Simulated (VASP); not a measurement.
Wanted: the native input for a VASP 6.6.1 run.

- Task: relaxation of shape and atoms at fixed volume
- Functional: PBE
- Potentials or basis: VASP PAW PBE potentials, release 64 (Zn, S)
- Cutoff: 600 eV
- k mesh: 12 × 12 × 6
- Occupations: gaussian, width 0.02 eV
- Spin: no spin polarisation
- Dipole correction: no
- Further INCAR settings: ALGO = Normal; EDIFF = 1e-06; IBRION = 2; EDIFFG = -0.01; NSW = 50; ISIF = 4

The structure of ZnS lies in POSCAR:

```
ZnS
1.0
    3.7669914843      0.0000000000      0.0000000000
   -1.8834957422      3.2623103213      0.0000000000
    0.0000000000      0.0000000000      6.1766170010
Zn S
2 2
Direct
    0.3333333333      0.6666666667      0.0052197924
    0.6666666667      0.3333333333      0.5052197924
    0.3333333333      0.6666666667      0.3797802076
    0.6666666667      0.3333333333      0.8797802076
```

These files were run (other wordings do the same):

INCAR

```
PREC = Accurate ; ENCUT = 600
EDIFF = 1E-6 ; ISMEAR = 0
SIGMA = 0.02 ; LREAL = False
LASPH = True ; NELM = 80
ALGO = Normal ; ISIF = 4
LWAVE = False ; LCHARG = False
GGA = PE ; IBRION = 2
NSW = 50 ; EDIFFG = -0.01
```

KPOINTS

```
regular mesh
0
Gamma
  12 12 6
```

Potentials or basis: VASP PAW PBE potentials, release 64 (Zn, S).

Launch:

```bash
$ cat potpaw_PBE.64/Zn/POTCAR potpaw_PBE.64/S/POTCAR > POTCAR
$ mpirun -np 1 vasp_std > vasp.out
```

Results of the run:

```
Energy gained by relaxing    : 0.0 meV/atom
Ionic steps                  : 3
Pressure after relaxing      : 5.1 GPa
Largest force after relaxing : 0.003 eV/Å
Band gap on the k mesh       : 2.36 eV
```

It took 110 s on 1 thread of Intel(R) Xeon(R) 6975P-C (Granite Rapids), on a shared host, peak memory 0.29 GiB.
